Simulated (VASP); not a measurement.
Wanted: the native input for a VASP 6.6.1 run.

| Property | Result |
| --- | --- |
| Task | single point |
| Functional | PBEsol |
| Potentials or basis | VASP PAW PBE potentials, release 64 (Na_pv, H) |
| Cutoff | 500 eV |
| k mesh | 6 × 6 × 4 |
| Occupations | gaussian, width 0.01 eV |
| Spin | no spin polarisation |
| Dipole correction | no |
| Further INCAR settings | ALGO = Normal; EDIFF = 1e-06; NBANDS = 16 |

The structure of NaH lies in POSCAR:

```
NaH
1.0
    3.9532815480      0.0000000000      0.0000000000
   -1.9766407740      3.4236422489      0.0000000000
    0.0000000000      0.0000000000      4.8282923038
Na H
2 2
Direct
    0.3333333333      0.6666666667     -0.0624996820
    0.6666666667      0.3333333333      0.4375003180
    0.3333333333      0.6666666667      0.4374996820
    0.6666666667      0.3333333333      0.9374996820
```

The input as run:

INCAR

```
SYSTEM = NaH
PREC = Accurate
ENCUT = 500
EDIFF = 1E-6
ISMEAR = 0
SIGMA = 0.01
LREAL = .FALSE.
LASPH = .TRUE.
NELM = 120
ALGO = Normal
ISIF = 2
LWAVE = .FALSE.
LCHARG = .FALSE.
GGA = PS
NBANDS = 16
GGA_COMPAT = .FALSE.
```

KPOINTS

```
regular mesh
0
G
  6 6 4
  0 0 0
```

Potentials or basis: VASP PAW PBE potentials, release 64 (Na_pv, H).

Run with:

```sh
$ cat potpaw_PBE.64/Na_pv/POTCAR potpaw_PBE.64/H/POTCAR > POTCAR
$ mpirun -np 1 vasp_std > vasp.out
```

Results of the run:

```
Pressure               : -0.1 GPa
Band gap on the k mesh : 3.07 eV (least direct gap 4.02 eV)
```

Caveat: the structure was generated, so it needn't be the stable form of NaH; the PAW data sets were made with another functional, which shifts forces and pressure a little.

It took 29 s on 1 thread of Intel Xeon 8259CL, on a shared host, peak memory 0.17 GiB.
